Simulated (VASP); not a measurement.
# MnS (Fm-3m) in VASP: notebook

Runs on MnS. Level: BLYP+U. Tasks: single point.

Everything below comes from runs of VASP 6.6.1. Logs are shortened: lines on timing, memory, paths and dates and some standing lists are left out, and cuts for length are marked.

### 1 The cell of the first run

The structure is cubic, space group Fm-3m (No. 225). Conventional cell: a = 5.209 Å, b = 5.209 Å, c = 5.209 Å, α = 90.00°, β = 90.00°, γ = 90.00°. Within 3.4 Å of Mn (site symmetry m-3m) lie 6 S at 2.60 Å. S (site symmetry m-3m) has 6 Mn at 2.60 Å within 3.4 Å.

### 2 Single point, BLYP+U, collinear spin, ferromagnetic start

File INCAR:

```
PREC = Accurate
ENCUT = 500
EDIFF = 1E-6
ISMEAR = -1
SIGMA = 0.05
LREAL = F
LASPH = T
NELM = 200
ALGO = Normal
ISIF = 2
LWAVE = F
LCHARG = F
ISPIN = 2
MAGMOM = 5.2 0
LORBIT = 11
LMAXMIX = 4
LDAU = T
LDAUTYPE = 1
LDAUL = 2 -1
LDAUU = 2.9 0
LDAUJ = 0.9 0
LDAUPRINT = 1
GGA = B5
ALDAX = 1.0
AGGAX = 1.0
AGGAC = 1.0
ALDAC = 0.0
NBANDS = 20
GGA_COMPAT = F
```

File KPOINTS:

```
regular mesh
0
Gamma
  8 8 8
```

File POSCAR:

```
MnS
1.0
    0.0000000000      2.6045000000      2.6045000000
    2.6045000000      0.0000000000      2.6045000000
    2.6045000000      2.6045000000      0.0000000000
Mn S
1 1
Direct
    0.0000000000      0.0000000000      0.0000000000
    0.5000000000      0.5000000000      0.5000000000
```

Potentials or basis: VASP PAW PBE potentials, release 64 (Mn_pv, S).

On the command line:

```
$ cat potpaw_PBE.64/Mn_pv/POTCAR potpaw_PBE.64/S/POTCAR > POTCAR
$ mpirun -np 1 vasp_std > vasp.out
```

OUTCAR:

```text
PREC = Accurate
   ENCUT = 500
   EDIFF = 1E-6
   ISMEAR = -1
   LREAL = F
   LASPH = T
   NELM = 200
   ISIF = 2
   ISPIN = 2
   LORBIT = 11
   GGA = B5

 ion  position               nearest neighbor table
   1  0.000  0.000  0.000-   2 2.60   2 2.60   2 2.60   2 2.60   2 2.60   2 2.60
   2  0.500  0.500  0.500-   1 2.60   1 2.60   1 2.60   1 2.60   1 2.60   1 2.60

  LATTYP: Found a face centered cubic cell.
 ALAT       =     5.2090000000

  Lattice vectors:

 A1 = (   0.0000000000,   2.6045000000,   2.6045000000)
 A2 = (   2.6045000000,   0.0000000000,   2.6045000000)
 A3 = (   2.6045000000,   2.6045000000,   0.0000000000)

Analysis of symmetry for initial positions (statically):
=====================================================================
 Subroutine PRICEL returns:
 Original cell was already a primitive cell.

 Routine SETGRP: Setting up the symmetry group for a
 face centered cubic supercell.

 Subroutine GETGRP returns: Found 48 space group operations
 (whereof 48 operations were pure point group operations)
 out of a pool of 48 trial point group operations.

The static configuration has the point symmetry O_h .

Analysis of symmetry for dynamics (positions and initial velocities):
=====================================================================
 Subroutine PRICEL returns:
 Original cell was already a primitive cell.

 Routine SETGRP: Setting up the symmetry group for a
 face centered cubic supercell.

 Subroutine GETGRP returns: Found 48 space group operations
 (whereof 48 operations were pure point group operations)
 out of a pool of 48 trial point group operations.

The dynamic configuration has the point symmetry O_h .

Analysis of structural, dynamic, and magnetic symmetry:
=====================================================================
 Subroutine PRICEL returns:
[... 173 lines left out ...]
  o =  0.0237  v =  0.0000  0.0000  0.0000  0.0000  0.0000  0.0000 -0.0017 -0.0000  1.0000  0.0000      0.0000  0.0000  0.0000  0.0000  0.0000  0.0000  0.0000  0.0000  0.0000  0.0000
  o =  0.0237  v =  0.0000  0.0000  0.0000  0.0000  0.0000  1.0000  0.0000  0.0000  0.0000  0.0000      0.0000  0.0000  0.0000  0.0000  0.0000  0.0000  0.0000  0.0000  0.0000  0.0000
  o =  0.1018  v =  0.0000  0.0000  0.0000  0.0000  0.0000  0.0000 -0.0000  0.0690  0.0000  0.9976      0.0000  0.0000  0.0000  0.0000  0.0000  0.0000  0.0000  0.0000  0.0000  0.0000
  o =  0.1018  v =  0.0000  0.0000  0.0000  0.0000  0.0000  0.0000 -0.0000  0.9976  0.0000 -0.0690      0.0000  0.0000  0.0000  0.0000  0.0000  0.0000  0.0000  0.0000  0.0000  0.0000
  o =  0.9292  v =  0.0000 -0.5991 -0.0000  0.8006 -0.0000  0.0000  0.0000  0.0000  0.0000  0.0000      0.0000  0.0000  0.0000  0.0000  0.0000  0.0000  0.0000  0.0000  0.0000  0.0000
  o =  0.9292  v =  0.0000 -0.8006 -0.0000 -0.5991 -0.0000  0.0000  0.0000  0.0000  0.0000  0.0000      0.0000  0.0000  0.0000  0.0000  0.0000  0.0000  0.0000  0.0000  0.0000  0.0000
  o =  0.9292  v =  1.0000  0.0000  0.0000  0.0000  0.0000  0.0000  0.0000  0.0000  0.0000  0.0000      0.0000  0.0000  0.0000  0.0000  0.0000  0.0000  0.0000  0.0000  0.0000  0.0000
  o =  0.9468  v =  0.0000 -0.0000  1.0000 -0.0000 -0.0057  0.0000  0.0000  0.0000  0.0000  0.0000      0.0000  0.0000  0.0000  0.0000  0.0000  0.0000  0.0000  0.0000  0.0000  0.0000
  o =  0.9468  v =  0.0000 -0.0000  0.0057  0.0000  1.0000  0.0000  0.0000  0.0000  0.0000  0.0000      0.0000  0.0000  0.0000  0.0000  0.0000  0.0000  0.0000  0.0000  0.0000  0.0000

 number of electron      18.9999989 magnetization       4.9629531

 Free energy of the ion-electron system (eV)
  ---------------------------------------------------
  ext. energy  EPLUGINS =         0.00000000
  ---------------------------------------------------
  free energy    TOTEN  =       -11.88551270 eV

  energy without entropy =      -11.88273373  energy(sigma->0) =      -11.88412322

 E-fermi :   7.0719     XC(G=0): -10.0276

 val. band max:        6.9875268966   @ k =  -0.3750   0.1250   0.0000
 cond. band min:       7.0814154768   @ k =   0.5000   0.0000   0.0000
 fundamental gap:      0.0938885801
 Fermi energy:         7.0718502160

 spin component 1

 k-point     1 :       0.0000    0.0000    0.0000
  band No.  band energies     occupation
      1     -43.6205      1.00000
      2     -43.6205      1.00000
      3     -43.6205      1.00000
      4      -7.3507      1.00000
      5       2.8234      1.00000
      6       2.8234      1.00000
[... 1097 lines left out ...]
     19      22.4452      0.00000
     20      23.3591      0.00000

 [... further k-points ...]

------------------------ aborting loop because EDIFF is reached ----------------------------------------

  FORCE on cell =-STRESS in cart. coord.  units (eV):
  Direction    XX          YY          ZZ          XY          YZ          ZX
  --------------------------------------------------------------------------------------
  -------------------------------------------------------------------------------------
  Total        1.4999812      1.4999812      1.4999812      0.0000000      0.0000000      0.0000000
  in kB       68.0132175     68.0132175     68.0132175      0.0000000      0.0000000      0.0000000
  external PRESSURE =      68.0132175 kB  Pullay stress =       0.0000000 kB

 VOLUME and BASIS-vectors are now :
 -----------------------------------------------------------------------------
  energy-cutoff  :      500.00
  volume of cell :       35.33
      direct lattice vectors                 reciprocal lattice vectors
     0.000000000  2.604500000  2.604500000    -0.191975427  0.191975427  0.191975427
     2.604500000  0.000000000  2.604500000     0.191975427 -0.191975427  0.191975427
     2.604500000  2.604500000  0.000000000     0.191975427  0.191975427 -0.191975427

 POSITION                                       TOTAL-FORCE (eV/Angst)
 -----------------------------------------------------------------------------------
      0.00000      0.00000      0.00000         0.000000      0.000000      0.000000
      2.60450      2.60450      2.60450        -0.000000      0.000000      0.000000
 -----------------------------------------------------------------------------------
    total drift:                               -0.000000      0.000000      0.000000

  FREE ENERGIE OF THE ION-ELECTRON SYSTEM (eV)
  ---------------------------------------------------
  free  energy   TOTEN  =       -11.8855127013 eV

  energy  without entropy=      -11.8827337345  energy(sigma->0) =      -11.88412322

 total charge

# of ion       s       p       d       tot
------------------------------------------
    1        0.220   6.169   4.938  11.327
    2        1.334   2.475   0.000   3.809
--------------------------------------------------
tot          1.554   8.644   4.938  15.136

 magnetization (x)

# of ion       s       p       d       tot
------------------------------------------
    1        0.042   0.032   4.398   4.472
    2        0.028   0.126   0.000   0.153
--------------------------------------------------
tot          0.070   0.157   4.398   4.625
```

It took 55 s on 1 thread of Intel Xeon (Emerald Rapids), shared host; peak memory 0.18 GiB.

What came out:

| Item | Value |
| --- | --- |
| Free energy | -11.8855 eV |
| Pressure | 6.8 GPa |
| Band gap on the k mesh | zero (filled and empty bands overlap) |
| Net moment | 4.96 μB per cell |
| Site moments | Mn +4.47; S +0.15 μB |
| Valence electrons inside the program's atomic spheres | Mn 11.33; S 3.81 |

Eigenvalues of the final occupation matrices:
```csv
site,spin,trace,eigenvalues
site 1 d,1,4.68,0.93 0.93 0.93 0.95 0.95
site 1 d,2,0.27,0.02 0.02 0.02 0.10 0.10
```

Caveat: the cell stands under pressure; the PAW data sets were made with another functional, which shifts forces and pressure a little; a cell with one magnetic atom can't hold antiferromagnetic order, which such compounds often take.

### 3 Single point, BLYP+U, collinear spin, ferromagnetic start

This run uses another cell than the first one, of 16.25 Å³/atom.

File INCAR:

```
SYSTEM = MnS
AGGAC    = 1.0          
AGGAX    = 1.0          
ALDAC    = 0.0          
ALDAX    = 1.0          
ALGO     = Normal         ! electronic algorithm
EDIFF    = 1E-6           ! SCF threshold, eV
ENCUT    = 500            ! plane-wave cutoff, eV
GGA      = B5             ! functional
GGA_COMPAT= .False.      
ISIF     = 2              ! what is computed and relaxed
ISMEAR   = -1             ! smearing method
ISPIN    = 2              ! spin polarisation
LASPH    = .True.         ! aspherical terms in the spheres
LCHARG   = .False.        ! write CHGCAR
LDAU     = .True.         ! DFT+U
LDAUJ    = 0.9 0        
LDAUL    = 2 -1           ! shell
LDAUPRINT= 1            
LDAUTYPE = 1            
LDAUU    = 2.9 0          ! U, eV
LMAXMIX  = 4              ! l up to which the mixer works
LORBIT   = 11             ! projections on sites
LREAL    = .False.        ! projectors in reciprocal space
LWAVE    = .False.        ! write WAVECAR
MAGMOM   = 5.2 0          ! initial moments
NBANDS   = 20             ! bands
NELM     = 200            ! most SCF steps
PREC     = Accurate       ! precision mode
SIGMA    = 0.05           ! smearing width, eV
```

File KPOINTS:

```
k-points
0
Gamma
  8 8 8
  0 0 0
```

File POSCAR:

```
MnS
1.0
    0.0000000000      2.5331075979      2.5331075979
    2.5331075979      0.0000000000      2.5331075979
    2.5331075979      2.5331075979      0.0000000000
Mn S
1 1
Direct
    0.0000000000      0.0000000000      0.0000000000
    0.5000000000      0.5000000000      0.5000000000
```

Potentials or basis: VASP PAW PBE potentials, release 64 (Mn_pv, S).

On the command line:

```
$ cat potpaw_PBE.64/Mn_pv/POTCAR potpaw_PBE.64/S/POTCAR > POTCAR
$ mpirun -np 1 vasp_std > vasp.out
```

OUTCAR:

```text
SYSTEM = MnS
   EDIFF = 1E-6
   ENCUT = 500
   GGA = B5
   ISIF = 2
   ISMEAR = -1
   ISPIN = 2
   LASPH = .True.
   LORBIT = 11
   LREAL = .False.
   NELM = 200
   PREC = Accurate

 ion  position               nearest neighbor table
   1  0.000  0.000  0.000-   2 2.53   2 2.53   2 2.53   2 2.53   2 2.53   2 2.53
   2  0.500  0.500  0.500-   1 2.53   1 2.53   1 2.53   1 2.53   1 2.53   1 2.53

  LATTYP: Found a face centered cubic cell.
 ALAT       =     5.0662151958

  Lattice vectors:

 A1 = (   0.0000000000,   2.5331075979,   2.5331075979)
 A2 = (   2.5331075979,   0.0000000000,   2.5331075979)
 A3 = (   2.5331075979,   2.5331075979,   0.0000000000)

Analysis of symmetry for initial positions (statically):
=====================================================================
 Subroutine PRICEL returns:
 Original cell was already a primitive cell.

 Routine SETGRP: Setting up the symmetry group for a
 face centered cubic supercell.

 Subroutine GETGRP returns: Found 48 space group operations
 (whereof 48 operations were pure point group operations)
[... 1329 lines left out ...]
     19      24.1449      0.00000
     20      24.9624      0.00000

 [... further k-points ...]

------------------------ aborting loop because EDIFF is reached ----------------------------------------

  FORCE on cell =-STRESS in cart. coord.  units (eV):
  Direction    XX          YY          ZZ          XY          YZ          ZX
  --------------------------------------------------------------------------------------
  -------------------------------------------------------------------------------------
  Total        2.8947468      2.8947468      2.8947468      0.0000000      0.0000000      0.0000000
  in kB      142.6692084    142.6692084    142.6692084      0.0000000      0.0000000      0.0000000
  external PRESSURE =     142.6692084 kB  Pullay stress =       0.0000000 kB

 VOLUME and BASIS-vectors are now :
 -----------------------------------------------------------------------------
  energy-cutoff  :      500.00
  volume of cell :       32.51
      direct lattice vectors                 reciprocal lattice vectors
     0.000000000  2.533107598  2.533107598    -0.197386009  0.197386009  0.197386009
     2.533107598  0.000000000  2.533107598     0.197386009 -0.197386009  0.197386009
     2.533107598  2.533107598  0.000000000     0.197386009  0.197386009 -0.197386009

 POSITION                                       TOTAL-FORCE (eV/Angst)
 -----------------------------------------------------------------------------------
      0.00000      0.00000      0.00000        -0.000000      0.000000      0.000000
      2.53311      2.53311      2.53311         0.000000      0.000000     -0.000000
 -----------------------------------------------------------------------------------
    total drift:                               -0.000000      0.000000      0.000000

  FREE ENERGIE OF THE ION-ELECTRON SYSTEM (eV)
  ---------------------------------------------------
  free  energy   TOTEN  =       -11.6996386443 eV

  energy  without entropy=      -11.6936553476  energy(sigma->0) =      -11.69664700

 total charge

# of ion       s       p       d       tot
------------------------------------------
    1        0.234   6.198   4.977  11.409
    2        1.337   2.498   0.000   3.834
--------------------------------------------------
tot          1.570   8.696   4.977  15.243

 magnetization (x)

# of ion       s       p       d       tot
------------------------------------------
    1        0.044   0.037   4.290   4.372
    2        0.030   0.110   0.000   0.139
--------------------------------------------------
tot          0.074   0.147   4.290   4.511
```

Run time: 58 s. Hardware: 1 thread of Intel Xeon 8481C, shared host; peak memory 0.18 GiB.

What came out:

```yaml
Free_energy: -11.6996 eV
Pressure: 14.3 GPa
Net_moment: 4.82 μB per cell
Site_moments: Mn +4.37; S +0.14 μB
Valence_electrons_inside_the_program's_atomic_spheres: Mn 11.41; S 3.83
```

Eigenvalues of the final occupation matrices:
| site | spin | trace | eigenvalues |
| --- | --- | --- | --- |
| site 1 d | 1 | 4.65 | 0.93 0.93 0.93 0.93 0.93 |
| site 1 d | 2 | 0.35 | 0.04 0.04 0.04 0.11 0.11 |

Caveat: the cell stands under pressure; the PAW data sets were made with another functional, which shifts forces and pressure a little; a cell with one magnetic atom can't hold antiferromagnetic order, which such compounds often take.

The gap in the log of VASP goes by the Fermi energy; the results here count the filled bands.